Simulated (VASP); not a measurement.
# Ni (C2/c) in VASP: notebook

The runs below take Ni through single point, with PBE.

Program: VASP 6.6.1. These are calculated values, not measurements. Logs are shortened: lines on timing, memory, paths and dates and some standing lists are left out, and cuts for length are marked.

## Step 1: The cell of the first run

The typed cell holds 2 atoms: a = 4.509 Å, b = 4.509 Å, c = 2.583 Å, α = 97.88°, β = 97.88°, γ = 147.44°.

## Step 2: Single point, PBE (12.33 Å³/atom)

The input, INCAR:

```
PREC = Accurate
ENCUT = 520
EDIFF = 1E-6
ISMEAR = -1
SIGMA = 0.1
LREAL = False
LASPH = True
NELM = 80
ALGO = Normal
ISIF = 2
LWAVE = False
LCHARG = True
GGA = PE
LELF = True
LVHAR = True
NBANDS = 17
```

The input, KPOINTS:

```
regular mesh
0
Gamma
  17 17 16
```

The input, POSCAR:

```
Ni
1.0
   -3.0602152727      3.0605797371      1.2639438609
    3.0605797371     -3.0602152727      1.2639438609
    1.5933357371      1.5933357371     -1.2632763436
Ni
2
Direct
    0.0000238181      0.9999761819      0.0000000000
    0.7499761819      0.2500238181      0.5000000000
```

Potentials or basis: VASP PAW PBE potentials, release 64 (Ni).

On the command line:

```
> cat potpaw_PBE.64/Ni/POTCAR > POTCAR
> mpirun -np 1 vasp_std > vasp.out
```

OUTCAR:

```text
PREC = Accurate
   ENCUT = 520
   EDIFF = 1E-6
   ISMEAR = -1
   LREAL = False
   LASPH = True
   NELM = 80
   ISIF = 2
   GGA = PE

 ion  position               nearest neighbor table
   1  0.000  1.000  0.000-   2 2.52   2 2.52   2 2.52   2 2.52
   2  0.750  0.250  0.500-   1 2.52   1 2.52   1 2.52   1 2.52

  LATTYP: Found a base centered monoclinic cell.
 ALAT       =     2.5278877743
 B/A-ratio  =     3.4242466787
 C/A-ratio  =     1.0219100888
 COS(beta)  =    -0.4888435611

  Lattice vectors:

 A1 = (  -3.0602152727,   3.0605797371,   1.2639438609)
 A2 = (   3.0605797371,  -3.0602152727,   1.2639438609)
 A3 = (   1.5933357371,   1.5933357371,  -1.2632763436)

Analysis of symmetry for initial positions (statically):
=====================================================================
 Subroutine PRICEL returns:
 Original cell was already a primitive cell.

 Routine SETGRP: Setting up the symmetry group for a
 base centered monoclinic supercell.

 Subroutine GETGRP returns: Found  4 space group operations
 (whereof  2 operations were pure point group operations)
 out of a pool of  4 trial point group operations.

The static configuration has the point symmetry C_2 .
 The point group associated with its full space group is C_2h.

Analysis of symmetry for dynamics (positions and initial velocities):
=====================================================================
 Subroutine PRICEL returns:
 Original cell was already a primitive cell.

 Routine SETGRP: Setting up the symmetry group for a
 base centered monoclinic supercell.

 Subroutine GETGRP returns: Found  4 space group operations
 (whereof  2 operations were pure point group operations)
 out of a pool of  4 trial point group operations.

The dynamic configuration has the point symmetry C_2 .
 The point group associated with its full space group is C_2h.

 Subroutine INISYM returns: Found  4 space group operations
 (whereof  2 operations are pure point group operations),
 and found     1 'primitive' translations

----------------------------------------------------------------------------------------

                                     Primitive cell

  volume of cell :      24.6560

  direct lattice vectors                    reciprocal lattice vectors
    -3.060215273  3.060579737  1.263943861     0.075114006  0.238491475  0.395541975
     3.060579737 -3.060215273  1.263943861     0.238491475  0.075114006  0.395541975
     1.593335737  1.593335737 -1.263276344     0.313771190  0.313771190 -0.000090477

  length of vectors
     4.508837980  4.508837980  2.583274020     0.467946313  0.467946313  0.443739482

  position of ions in fractional coordinates (direct lattice)
     0.000023818  0.999976182  0.000000000
     0.749976182  0.250023818  0.500000000

  ion indices of the primitive-cell ions
   primitive index   ion index
                 1           1
                 2           2

----------------------------------------------------------------------------------------

 KPOINTS: regular mesh

Automatic generation of k-mesh.
 Grid dimensions read from file:
 generate k-points for:   17   17   16

 Generating k-lattice:

  Cartesian coordinates                     Fractional coordinates (reciprocal lattice)
     0.004418471  0.014028910  0.023267175     0.058823529 -0.000000000 -0.000000000
     0.014028910  0.004418471  0.023267175    -0.000000000  0.058823529 -0.000000000
     0.019610699  0.019610699 -0.000005655     0.000000000  0.000000000  0.062500000

  Length of vectors
     0.027526254  0.027526254  0.027733718

  Shift w.r.t. Gamma in fractional coordinates (k-lattice)
     0.000000000  0.000000000  0.000000000

 Subroutine IBZKPT returns following result:
 ===========================================

 Found   1233 irreducible k-points:

 Following reciprocal coordinates:
            Coordinates               Weight
  0.000000  0.000000  0.000000      1.000000
  0.058824  0.000000 -0.000000      4.000000
  0.117647  0.000000  0.000000      4.000000
  0.176471  0.000000  0.000000      4.000000
  0.235294  0.000000  0.000000      4.000000
  0.294118 -0.000000  0.000000      4.000000
[... 16 lines left out ...]
 -0.176471  0.058824 -0.000000      4.000000
 -0.117647  0.058824  0.000000      4.000000
 [... further k-points ...]
   k-points           NKPTS =   1233   k-points in BZ     NKDIM =   1233   number of bands    NBANDS=     17
   number of dos      NEDOS =    301   number of ions     NIONS =      2
   total plane-waves  NPLWV =  25920
   dimension x,y,z NGX =    36 NGY =   36 NGZ =   20
   dimension x,y,z NGXF=    72 NGYF=   72 NGZF=   40
   ions per type =               2
   NGX,Y,Z   is equivalent  to a cutoff of  13.27, 13.27, 12.87 a.u.
   NGXF,Y,Z  is equivalent  to a cutoff of  26.55, 26.55, 25.74 a.u.
 SYSTEM =  unknown system
   PREC   = accura    normal or accurate (medium, high low for compatibility)
   ISTART =      0    job   : 0-new  1-cont  2-samecut
   ICHARG =      2    charge: 1-file 2-atom 10-const
   ISPIN  =      1    spin polarized calculation?
   LNONCOLLINEAR =      F non collinear calculations
   LSORBIT =      F    spin-orbit coupling
   LASPH  =      T    aspherical Exc in radial PAW
   ENCUT  =  520.0 eV  38.22 Ry    6.18 a.u.   8.38  8.38  4.80*2*pi/ulx,y,z
   NELM   =     80;   NELMIN=  2; NELMDL= -5     # of ELM steps
   EDIFF  = 0.1E-05   stopping-criterion for ELM
   LREAL  =      F    real-space projection
   EDIFFG = 0.1E-04   stopping-criterion for IOM
   NSW    =      0    number of steps for IOM
   IBRION =     -1    ionic relax: 0-MD 1-quasi-New 2-CG
   NFREE  =      0    steps in history (QN), initial steepest desc. (CG)
   ISIF   =      2    stress and relaxation
   ISYM   =      2    0-nonsym 1-usesym 2-fastsym
   POTIM  = 0.5000    time-step for ionic-motion
   TEBEG  =    0.0;   TEEND  =   0.0 temperature during run
   PSTRESS=    0.0 pullay stress
   NELECT =      20.0000    total number of electrons
   NUPDOWN=      -1.0000    fix difference up-down
   EMIN   =  10.00;   EMAX   =-10.00  energy-range for DOS
   EFERMI =   0.00;   METHOD = LEGACY
   ISMEAR =    -1;   SIGMA  =   0.10  broadening in eV -4-tet -1-fermi 0-gaus
   EFERMI_NEDOS =   21; number of points for ismear=-14 and -15
   IALGO  =     38    algorithm
   IMIX   =      4    mixing-type and parameters
     AMIX     =   0.40;   BMIX     =  1.00
     AMIX_MAG =   1.60;   BMIX_MAG =  1.00
  volume/ion in A,a.u.               =      12.33        83.19
  Fermi-wavevector in a.u.,A,eV,Ry     =   1.526783  2.885201 31.716082  2.331066
  Thomas-Fermi vector in A             =   2.634769
   LORBIT       =      0    0 simple, 1 ext, 2 COOP (PROOUT), +10 PAW based schemes
   GGA     = PE    functional components
[... 5 lines left out ...]
 non-spin polarized calculation
  energy-cutoff  :      520.00
  volume of cell :       24.66
 maximum number of plane-waves:       686
 NGX is ok and might be reduce to    36
   NGX = 17   NGY = 17   NGZ =  9

 number of electron      20.0000010 magnetization

 Free energy of the ion-electron system (eV)
  ---------------------------------------------------
  ext. energy  EPLUGINS =         0.00000000
  ---------------------------------------------------
  free energy    TOTEN  =       -10.62859413 eV

  energy without entropy =      -10.43976687  energy(sigma->0) =      -10.53418050

 E-fermi :   7.5577     XC(G=0): -12.5240

 val. band max:        7.5577229890   @ k =  -0.1765  -0.2353   0.3125
 cond. band min:       7.5580058517   @ k =  -0.2353   0.4706   0.3125
 fundamental gap:      0.0002828627
 Fermi energy:         7.5577479286

 k-point     1 :       0.0000    0.0000    0.0000
  band No.  band energies     occupation
      1      -0.4647      2.00000
      2       3.7427      2.00000
      3       5.6420      2.00000
      4       5.9082      2.00000
      5       6.2429      2.00000
      6       6.2597      2.00000
[... 9 lines left out ...]
     16      31.5234      0.00000
     17      32.2050      0.00000

 k-point     2 :       0.0588    0.0000   -0.0000
  band No.  band energies     occupation
      1      -0.3434      2.00000
      2       3.8119      2.00000
      3       5.6643      2.00000
      4       5.9343      2.00000
      5       6.2151      2.00000
      6       6.2393      2.00000
[... 9 lines left out ...]
     16      30.2964      0.00000
     17      31.0310      0.00000

 k-point     3 :       0.1176    0.0000    0.0000
  band No.  band energies     occupation
      1       0.0160      2.00000
      2       4.0053      2.00000
      3       5.6934      2.00000
      4       5.9569      2.00000
      5       6.0231      2.00000
      6       6.1267      2.00000
[... 9 lines left out ...]
     16      28.1242      0.00000
     17      30.2978      0.00000

 k-point     4 :       0.1765    0.0000    0.0000
  band No.  band energies     occupation
      1       0.5976      2.00000
      2       4.2731      2.00000
      3       5.4468      2.00000
      4       5.7864      2.00000
      5       5.9464      2.00000
      6       6.0452      2.00000
[... 9 lines left out ...]
     16      26.5468      0.00000
     17      29.1452      0.00000

 k-point     5 :       0.2353    0.0000    0.0000
  band No.  band energies     occupation
      1       1.3672      2.00000
      2       4.5057      2.00000
      3       5.1081      2.00000
      4       5.6833      2.00000
      5       5.8049      2.00000
      6       6.2071      2.00000
[... 9 lines left out ...]
     16      25.4344      0.00000
     17      28.1064      0.00000

 k-point     6 :       0.2941   -0.0000    0.0000
  band No.  band energies     occupation
      1       2.2523      2.00000
      2       4.5568      2.00000
      3       4.8851      2.00000
      4       5.6401      2.00000
      5       5.7046      2.00000
      6       6.4050      1.99998
[... 9 lines left out ...]
     16      24.4386      0.00000
     17      27.1892      0.00000

 k-point     7 :       0.3529   -0.0000    0.0000
  band No.  band energies     occupation
      1       3.1003      2.00000
      2       4.4580      2.00000
      3       4.7503      2.00000
      4       5.5560      2.00000
      5       5.8367      2.00000
      6       6.3942      1.99998
[... 9 lines left out ...]
     16      23.6192      0.00000
     17      26.4119      0.00000

 k-point     8 :       0.4118    0.0000    0.0000
  band No.  band energies     occupation
      1       3.6860      2.00000
      2       4.3511      2.00000
      3       4.6545      2.00000
      4       5.4980      2.00000
      5       6.1430      2.00000
      6       6.3501      1.99999
[... 9 lines left out ...]
     16      23.0349      0.00000
     17      25.7159      0.00000
[... 203 lines left out ...]
      1       3.2082      2.00000
      2       4.3791      2.00000
      3       4.7927      2.00000
      4       5.5066      2.00000
      5       5.8867      2.00000
      6       6.3840      1.99998
[... 9 lines left out ...]
     16      23.6465      0.00000
     17      26.3088      0.00000

 k-point    20 :      -0.3529    0.0588    0.0000
  band No.  band energies     occupation
      1       2.3854      2.00000
      2       4.4539      2.00000
      3       4.9256      2.00000
      4       5.6016      2.00000
      5       5.6785      2.00000
      6       6.4197      1.99998
[... 9 lines left out ...]
     16      24.4790      0.00000
     17      27.0770      0.00000

 k-point    21 :      -0.2941    0.0588   -0.0000
  band No.  band energies     occupation
      1       1.4969      2.00000
      2       4.4042      2.00000
      3       5.1140      2.00000
      4       5.6256      2.00000
      5       5.7682      2.00000
      6       6.2507      2.00000
[... 9 lines left out ...]
     16      25.4917      0.00000
     17      27.9291      0.00000

 k-point    22 :      -0.2353    0.0588    0.0000
  band No.  band energies     occupation
      1       0.7091      2.00000
      2       4.1859      2.00000
      3       5.4142      2.00000
      4       5.7055      2.00000
      5       5.9266      2.00000
      6       6.0815      2.00000
[... 9 lines left out ...]
     16      26.6365      0.00000
     17      28.8518      0.00000

 k-point    23 :      -0.1765    0.0588   -0.0000
  band No.  band energies     occupation
      1       0.1027      2.00000
      2       3.9351      2.00000
      3       5.6555      2.00000
      4       5.9281      2.00000
      5       5.9738      2.00000
      6       6.1132      2.00000
[... 9 lines left out ...]
     16      28.4799      0.00000
     17      29.5804      0.00000

 k-point    24 :      -0.1176    0.0588    0.0000
  band No.  band energies     occupation
      1      -0.2845      2.00000
      2       3.7630      2.00000
      3       5.6443      2.00000
      4       5.9332      2.00000
      5       6.2102      2.00000
      6       6.2564      2.00000
[... 9 lines left out ...]
     16      29.9655      0.00000
     17      30.6841      0.00000

 [... further k-points ...]

------------------------ aborting loop because EDIFF is reached ----------------------------------------

  FORCE on cell =-STRESS in cart. coord.  units (eV):
  Direction    XX          YY          ZZ          XY          YZ          ZX
  --------------------------------------------------------------------------------------
  -------------------------------------------------------------------------------------
  Total       -2.5532000     -2.5532000     -2.4491384     -0.0244131     -0.0023407     -0.0023406
  in kB     -165.9101125   -165.9101125   -159.1480646     -1.5863925     -0.1520993     -0.1520965
  external PRESSURE =    -163.6560966 kB  Pullay stress =       0.0000000 kB

 VOLUME and BASIS-vectors are now :
 -----------------------------------------------------------------------------
  energy-cutoff  :      520.00
  volume of cell :       24.66
      direct lattice vectors                 reciprocal lattice vectors
    -3.060215273  3.060579737  1.263943861     0.075114006  0.238491475  0.395541975
     3.060579737 -3.060215273  1.263943861     0.238491475  0.075114006  0.395541975
     1.593335737  1.593335737 -1.263276344     0.313771190  0.313771190 -0.000090477

 POSITION                                       TOTAL-FORCE (eV/Angst)
 -----------------------------------------------------------------------------------
      3.06043     -3.06007      1.26394         0.000858     -0.000858     -0.000000
     -0.73320      2.32690      0.63231        -0.000858      0.000858      0.000000
 -----------------------------------------------------------------------------------
    total drift:                                0.000000      0.000000     -0.000000

  FREE ENERGIE OF THE ION-ELECTRON SYSTEM (eV)
  ---------------------------------------------------
  free  energy   TOTEN  =       -10.6285941338 eV

  energy  without entropy=      -10.4397668691  energy(sigma->0) =      -10.53418050
```

Run time: 6.6 min. Hardware: 1 thread of Intel Xeon Platinum 8259CL at 2.50GHz (Skylake/Cascade Lake), shared host; peak memory 0.53 GiB.

Results:

```
Free energy            : -10.6286 eV
Pressure               : -16.4 GPa
Band gap on the k mesh : zero (bands 10 and 11 overlap by 0.61 eV)
```

Levels at points of the mesh, in eV from the Fermi level:
```
           k point  band 6  band 7  band 8  band 9  band 10  band 11  band 12  band 13  band 14  band 15
(0.00, 0.00, 0.00)   -1.30   -1.25   -1.11   -0.48    -0.45    -0.20    -0.03     4.83    20.97    23.12
(0.00, 0.00, 0.50)   -2.04   -0.46   -0.46    0.03     0.03     2.11     2.11     9.99     9.99    10.22
```

Caveat: the cell stands under tension; the run has no spin polarisation. Spin polarisation is off, so any magnetic state and its effect on volume and gap are missing.

(Continued in part 2 of 3.)
